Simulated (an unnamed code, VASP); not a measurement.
# One calculation of TiCo, two programs

POSCAR

```
TiCo
1.0
    2.9900000000      0.0000000000      0.0000000000
    0.0000000000      2.9900000000      0.0000000000
    0.0000000000      0.0000000000      2.9900000000
Co Ti
1 1
Direct
    0.0000000000      0.0000000000      0.0000000000
    0.5000000000      0.5000000000      0.5000000000
```

The input INCAR.step1:

```
PREC = Accurate
ENCUT = 660
ISMEAR = 1
SIGMA = 0.1
LREAL = F
LASPH = T
NELM = 200
ISPIN = 2
MAGMOM = 1 0
LMAXMIX = 4
GGA = PE
ALGO = Normal
EDIFF = 1E-5
LWAVE = T
LCHARG = F
GGA_COMPAT = F
IBRION = 2
ISIF = 3
EDIFFG = -0.005
NELMIN = 4
NSW = 100
KPAR = 4
```

Contents of INCAR.step2:

```
PREC = Accurate
ENCUT = 660
EDIFF = 1E-7
ISMEAR = 1
SIGMA = 0.1
LREAL = F
LASPH = T
NELM = 200
ALGO = Normal
ISIF = 3
LWAVE = F
LCHARG = F
ISPIN = 2
MAGMOM = 1 0
LORBIT = 11
LMAXMIX = 4
METAGGA = R2SCAN
LMIXTAU = T
IBRION = 2
NSW = 80
EDIFFG = -0.01
ISTART = 1
GGA_COMPAT = F
NELMIN = 4
KPAR = 4
```

File KPOINTS:

```
regular mesh
0
Gamma
  16 16 16
```

Input for the unnamed code:

```yaml
crystal:
  lattice:
    - [2.99, 0.0, 0.0]
    - [0.0, 2.99, 0.0]
    - [0.0, 0.0, 2.99]
  atoms:
    - { symbol: Co, position: [0.0, 0.0, 0.0], spin: 1.0 }
    - { symbol: Ti, position: [0.5, 0.5, 0.5] }
magnetization:
  spin_polarized: true
scf:
  occupations: { method: methfessel_paxton, width: 0.1 }
output:
  forces: true
  stress: true
  eigenvalues: true
  populations: true
  write_density: true
  write_potential: true
  elf: true
  volumetric_format: npy
kpoints:
  mp_grid: { grid: [16, 16, 16] }
hamiltonian:
  xc: r2scan
relax:
  f_tol: 0.01
  adjacent_minimum: "off"
  cell: { stress_tol: 0.05 }
```

Alike in both runs: task relaxation of cell and atoms; functional r2SCAN; k mesh 16 × 16 × 16; occupations methfessel-paxton of order 1, width 0.1 eV; collinear spin.

|  | VASP | unnamed code |
| --- | --- | --- |
| version | VASP 6.6.1 | unnamed code |
| potentials or method | VASP PAW PBE potentials, release 64 (Co, Ti_sv) | scalar-relativistic, plane waves, PAW |
| plane-wave cutoff (eV) | 660 | 500 |
| valence electrons in the cell | 21 | 29 |

|  | VASP | unnamed code | unnamed code less VASP |
| --- | --- | --- | --- |
| gap on the k mesh at the Fermi level, each at its own relaxed structure (eV) | none | none | - |
| net moment per atom (μB) | 0.44 | 0.44 | 0.000 |
| size of the moment on the site where the two differ most (μB) | 1.37 | 1.40 | +0.027 |
| relaxed volume (Å³/atom) | 13.34 | 13.33 | -0.003 |
| relaxed length of the cell vector where the two differ most in proportion (Å) | 2.988 | 2.988 | -0.0002 |

VASP's potentials were made for PBE, not for r2SCAN. Site moments also hang on the region over which each program counts them. A gap of «none» marks a metal or a gap that the smearing closes. VASP's potentials hold 21 valence electrons a cell and the unnamed code's 29, so a difference there can come from the potentials and not from the codes.

Cost of the runs:

|  | unnamed code | VASP |
| --- | --- | --- |
| wall time | 25 s | not given |
| run on | 2 threads | 4 cores (one MPI rank each) |
| processor | Intel Xeon 6975P-C (Granite Rapids) | virtual AMD Turin |
| launch command | `dft run input.yaml --threads 2 --pin off --max-ram 6144MiB --backend cpu --events-out ev --progress --plain --runs-dir out` | `mpirun -np 4 vasp_std > vasp.out` |

Each run was timed once on a host shared with other jobs, which can slow it. The unnamed code's time covers its whole relaxation, of 3 steps. The unnamed code was a development build.
